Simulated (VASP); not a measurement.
A run of VASP 6.6.1 is set up as follows.

POSCAR

```
AgCl
1.0
    0.0284251341      2.7731838126      2.7731838126
    2.7731838126      0.0284251341      2.7731838126
    2.8016089467      2.8016089467      0.0000000000
Ag Cl
1 1
Direct
    0.0000000000      0.0000000000      0.0000000000
    0.5000000000      0.5000000000      0.5000000000
```

INCAR.step1

```
PREC     = Accurate       # precision mode
ENCUT    = 520            # plane-wave cutoff, eV
EDIFF    = 1E-5           # SCF threshold, eV
ISMEAR   = 0              # smearing method
SIGMA    = 0.01           # smearing width, eV
LREAL    = F              # projectors in reciprocal space
LASPH    = T              # aspherical terms in the spheres
NELM     = 60             # most SCF steps
ALGO     = Normal         # electronic algorithm
ISIF     = 2              # what is computed and relaxed
LWAVE    = T              # write WAVECAR
LCHARG   = F              # write CHGCAR
GGA      = PE             # functional
NBANDS   = 16             # bands
KPAR     = 2
```

Contents of INCAR.step2:

```
PREC     = Accurate       # precision mode
ENCUT    = 520            # plane-wave cutoff, eV
EDIFF    = 1E-6           # SCF threshold, eV
ISMEAR   = 0              # smearing method
SIGMA    = 0.01           # smearing width, eV
LREAL    = F              # projectors in reciprocal space
LASPH    = T              # aspherical terms in the spheres
NELM     = 60             # most SCF steps
ALGO     = Normal         # electronic algorithm
ISIF     = 2              # what is computed and relaxed
LWAVE    = F              # write WAVECAR
LCHARG   = F              # write CHGCAR
GGA      = PE             # functional
LHFCALC  = T              # exact exchange
HFSCREEN = 0.2079         # screening, 1/A
PRECFOCK = Normal       
ISTART   = 1            
NBANDS   = 16             # bands
KPAR     = 2
```

File KPOINTS:

```
Automatic mesh
0
Gamma
  6 6 6
```

Potentials or basis: VASP PAW PBE potentials, release 64 (Ag, Cl).

The run is started by

```console
$ cat potpaw_PBE.64/Ag/POTCAR potpaw_PBE.64/Cl/POTCAR > POTCAR
$ cp INCAR.step1 INCAR
$ mpirun -np 2 vasp_std > vasp.out
$ cp INCAR.step2 INCAR
$ mpirun -np 2 vasp_std > vasp.out
```

Q: Predict the band gap on the k mesh.

A: 2.37 eV (least direct gap 4.58 eV).

Q: What does it give for the pressure?

A: 1.2 GPa.

Stress tensor (GPa, compression positive):
```
 1.19 -0.14  0.00
-0.14  1.19  0.00
 0.00  0.00  1.19
```

Caveat: the cell differs from its parent crystal (shear xy strain +2.0%); the PAW data sets were made with another functional, which shifts forces and pressure a little. A k mesh can miss the band edges.

Timing: the HSE06 single point behind this (2 atoms in its input) took 52 min (wall time) on 2 MPI ranks of Intel Xeon Platinum 8259CL (Skylake/Cascade Lake). The host was shared with other jobs.
